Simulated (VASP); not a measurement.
A run of VASP 6.6.1 is set up as follows.

Contents of INCAR:

```
SYSTEM = Zr3TiC4
  PREC = Accurate
  ENCUT = 600
  EDIFF = 1E-6
  ISMEAR = 0
  SIGMA = 0.1
  LREAL = .False.
  LASPH = .True.
  NELM = 120
  ALGO = Normal
  ISIF = 2
  LWAVE = .False.
  LCHARG = .True.
  GGA = PE
  LELF = .True.
  LVHAR = .True.
  NBANDS = 42
  GGA_COMPAT = .False.
```

Contents of KPOINTS:

```
Automatic mesh
0
Gamma
  12 12 4
  0 0 0
```

File POSCAR:

```
Zr3TiC4
1.0
    3.2796324938      0.0000000000      0.0000000000
    0.0000000000      3.2796324938      0.0000000000
    0.0000000000      0.0000000000      9.2329782698
Zr Ti C
3 1 4
Direct
    0.0000000000      0.0000000000      0.7428703880
    0.5000000000      0.5000000000      0.0000000000
    0.0000000000      0.0000000000      0.2571296120
    0.5000000000      0.5000000000      0.5000000000
    0.0000000000      0.0000000000      0.0000000000
    0.5000000000      0.5000000000      0.2596410650
    0.0000000000      0.0000000000      0.5000000000
    0.5000000000      0.5000000000      0.7403589350
```

Potentials or basis: VASP PAW PBE potentials, release 64 (Zr_sv, Ti_sv, C).

Launch:

```console
$ cat potpaw_PBE.64/Zr_sv/POTCAR potpaw_PBE.64/Ti_sv/POTCAR potpaw_PBE.64/C/POTCAR > POTCAR
$ mpirun -np 1 vasp_std > vasp.out
```

What does it give for the largest force?

0.007 eV/Å.

What does it give for the band gap on the k mesh?

Zero (bands 32 and 33 overlap by 0.59 eV).

Predict the pressure.

0.2 GPa.

Forces in eV/Å, atoms in the order of the input:
```
Zr   0.000  0.000  0.001
Zr   0.000  0.000  0.000
Zr   0.000  0.000 -0.001
Ti   0.000  0.000  0.000
C    0.000  0.000  0.000
C    0.000  0.000 -0.007
C    0.000  0.000  0.000
C    0.000  0.000  0.007
```

Cost: the PBE single point behind this (8 atoms in its input) took 9.4 min (wall time) on one MPI rank of virtual AMD Turin. The host was shared, so the time is rough.
